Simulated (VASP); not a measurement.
A run of VASP 6.6.1:

The input INCAR:

```
SYSTEM = CeO2
PREC = Accurate
ENCUT = 520
EDIFF = 1E-8
ISMEAR = 0
SIGMA = 0.05
LREAL = .FALSE.
LASPH = .TRUE.
NELM = 80
ALGO = Normal
ISIF = 2
LWAVE = .FALSE.
LCHARG = .FALSE.
GGA = PS
NBANDS = 19
IBRION = 8
NSW = 1
```

The input KPOINTS:

```
Automatic mesh
0
G
  9 9 6
  0 0 0
```

Contents of POSCAR:

```
CeO2
1.0
    3.5821223950      0.0000000000      0.0000000000
   -1.7910611975      3.1022089935      0.0000000000
    0.0000000000      0.0000000000      5.1465076857
Ce O
1 2
Direct
    0.0000000000      0.0000000000      0.0000000000
    0.3333333333      0.6666666667      0.1731550797
    0.6666666667      0.3333333333      0.8268449203
```

Potentials or basis: VASP PAW PBE potentials, release 64 (Ce, O).

Launch:

```sh
$ cat potpaw_PBE.64/Ce/POTCAR potpaw_PBE.64/O/POTCAR > POTCAR
$ mpirun -np 1 vasp_std > vasp.out
```

Hardware: 1 thread of Intel(R) Xeon(R) Platinum 8488C (Sapphire Rapids), on a shared host.

Question: How long does it take, and how much memory?

Answer: Wall time 20 min on 1 thread of Intel(R) Xeon(R) Platinum 8488C (Sapphire Rapids) (shared host), peak memory 0.78 GiB. Counts: scf iterations 96, k points 62.
